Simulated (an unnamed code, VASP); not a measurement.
## Two plane-wave programs on YIn3N4

The input INCAR:

```
SYSTEM = YIn3N4
  PREC = Accurate
  ENCUT = 520
  EDIFF = 1E-7
  ISMEAR = 0
  SIGMA = 0.01
  LREAL = .FALSE.
  LASPH = .TRUE.
  NELM = 80
  ALGO = Normal
  ISIF = 2
  LWAVE = .FALSE.
  LCHARG = .FALSE.
  GGA = PE
  NBANDS = 45
```

Contents of KPOINTS:

```
regular mesh
0
G
  6 6 2
  0 0 0
```

File POSCAR:

```
YIn3N4
1.0
    3.7150724142      0.0000000000      0.0000000000
   -1.8575362071      3.2173470876      0.0000000000
    0.0000000000      0.0000000000     11.8061231608
In Y N
3 1 4
Direct
    0.3333333333      0.6666666667      0.0030044521
    0.3333333333      0.6666666667      0.4950109370
    0.6666666667      0.3333333333      0.2488378415
    0.6666666667      0.3333333333      0.7445716009
    0.3333333333      0.6666666667      0.1927630929
    0.3333333333      0.6666666667      0.6837441287
    0.6666666667      0.3333333333      0.4388200608
    0.6666666667      0.3333333333      0.9432478861
```

Input for the unnamed code:

```yaml
crystal:
  lattice:
    - [3.7150724142, 0.0, 0.0]
    - [-1.8575362071, 3.2173470876, 0.0]
    - [0.0, 0.0, 11.8061231608]
  atoms:
    - { symbol: In, position: [0.3333333333, 0.6666666667, 0.0030044521] }
    - { symbol: In, position: [0.3333333333, 0.6666666667, 0.495010937] }
    - { symbol: In, position: [0.6666666667, 0.3333333333, 0.2488378415] }
    - { symbol: "Y", position: [0.6666666667, 0.3333333333, 0.7445716009] }
    - { symbol: "N", position: [0.3333333333, 0.6666666667, 0.1927630929] }
    - { symbol: "N", position: [0.3333333333, 0.6666666667, 0.6837441287] }
    - { symbol: "N", position: [0.6666666667, 0.3333333333, 0.4388200608] }
    - { symbol: "N", position: [0.6666666667, 0.3333333333, 0.9432478861] }
kpoints:
  mp_grid: { grid: [6, 6, 2] }
hamiltonian:
  xc: pbe
scf:
  occupations: { method: fixed }
  n_extra_bands: 6
output:
  forces: true
  stress: true
  eigenvalues: true
```

Alike in both runs: task single point; functional PBE; k mesh 6 × 6 × 2; no spin polarisation.

|  | VASP | unnamed code |
| --- | --- | --- |
| version | VASP 6.6.1 | unnamed code |
| potentials or method | VASP PAW PBE potentials, release 64 (In_d, Y_sv, N) | plane waves, PAW |
| plane-wave cutoff (eV) | 520 | 420 |
| occupations | gaussian, width 0.01 eV | fixed |
| valence electrons in the cell | 70 | 70 |

VASP gave:

| Item | Value |
| --- | --- |
| gap on the k mesh at the Fermi level (eV) | 0.18 |
| pressure (GPa) | -6.0 |
| traceless stress, the component that is largest in VASP (GPa) | 0.17 |
| rms of the force components (eV/Å) | 0.049 |

Q: Estimate the unnamed code's values.

A: gap on the k mesh at the Fermi level (eV): 0.19; pressure (GPa): -6.0; traceless stress, the component that is largest in VASP (GPa): 0.15; rms of the force components (eV/Å): 0.046.

Atom by atom the forces differ by 0.006 eV/Å (rms over components).

Cost of the runs:

|  | unnamed code | VASP |
| --- | --- | --- |
| wall time | 3.8 s | not given |
| run on | 2 threads | 1 core |
| processor | Arm Neoverse V2 | Intel Xeon 6975P-C (Granite Rapids) |
| launch command | `dft run input.yaml --threads 2 --pin off --max-ram 3686MiB --backend cpu --events-out ev --progress --plain --runs-dir out` | `mpirun -np 1 vasp_std > vasp.out` |

Each time is that of a single run on a host shared with other jobs, which can slow it. A run may also have computed things that aren't shown. The unnamed code was a development build.
